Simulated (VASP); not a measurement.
Runs of VASP 6.6.1 on BN. The structure is that of space group Cm (No. 8), or close to it. The cells are those of the table. 

```csv
cell,gap on the mesh (eV),pressure (GPa),largest force (eV/Å)
"a = 2.564, b = 2.564, c = 12.610 Å, angles 85.6, 85.6, 60.0°, 12 atoms",(b),-0.8,4.90
"a = 2.564, b = 2.564, c = 13.095 Å, angles 75.8, 75.8, 60.0°, 12 atoms",3.46,-4.2,3.29
"a = 2.564, b = 2.564, c = 12.566 Å, angles 88.5, 88.5, 60.0°, 12 atoms",4.49,-4.0,2.25
"a = 2.564, b = 2.564, c = 12.696 Å, angles 82.7, 82.7, 60.0°, 12 atoms",(a),-0.7,4.07
```

Alike in all rows: task single point; level r2SCAN; potentials or basis VASP PAW PBE potentials, release 64 (B, N); no spin polarisation; k mesh 10 × 10 × 2; cutoff (eV) 520; smearing gaussian 0.05 eV.

Problem. Fill in the values left out.

Solution. (a) 2.58; (b) 2.72.

Caveats: the PAW data sets were made with another functional, which shifts forces and pressure a little; the stress differs along the axes, from -21 to 9 GPa (at least some runs); the stress differs along the axes, from -8 to 4 GPa (at least some runs); the stress differs along the axes, from -14 to 1 GPa (at least some runs); the stress differs along the axes, from -8 to 14 GPa (at least some runs).

A k mesh can miss the band edges.

Time and hardware: 4 timed runs behind this (r2SCAN single point; inputs of 12 atoms) needed 7 to 8.1 min of wall time each, on one MPI rank of AMD EPYC 7R13 (Zen 3). Launch command: `mpirun -np 1 vasp_std > vasp.out`. The hosts were shared with other jobs.
